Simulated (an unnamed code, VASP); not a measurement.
## Two plane-wave programs on Ge

```
Ge
1.0
     0.00000    2.82891    2.82891
     2.82891    0.00000    2.82891
     2.82891    2.82891    0.00000
Ge
2
Cartesian
  4.2434 4.2434 4.2434
  2.8289 2.8289 2.8289
```

Alike in both runs: functional HSE06; k mesh 5 × 5 × 5; occupations fermi-dirac, width 0.05 eV; no spin polarisation.

```csv
,VASP,unnamed code
version,VASP 6.6.1,unnamed code
potentials or method,"VASP PAW PBE potentials, release 64 (Ge_d)",unnamed-code PAW
plane-wave cutoff (eV),520,420
valence electrons in the cell,28,28
task,single point,band structure
```

```tsv
	VASP	unnamed code	unnamed code less VASP
gap on the k mesh at the Fermi level (eV)	0.91	0.89	-0.016
least direct gap on the mesh (eV)	0.91	0.89	-0.016
pressure (GPa)	1.0	1.0	0.00
```

Noted on the unnamed code's run: the k mesh misses the band edges, so the gap on the mesh is wider than the one along the path.

Cost of the runs:

- unnamed code: 194 s of wall time on 2 threads of an Arm Neoverse V1, started by `dft run input.yaml --threads 2 --pin off --max-ram 5632MiB --backend cpu --events-out ev --progress --plain --runs-dir out`.

Each time is that of a single run on a shared host, so it is rough. A run may also have computed things that aren't shown. The unnamed code was a development build. These times show the scale of the cost.
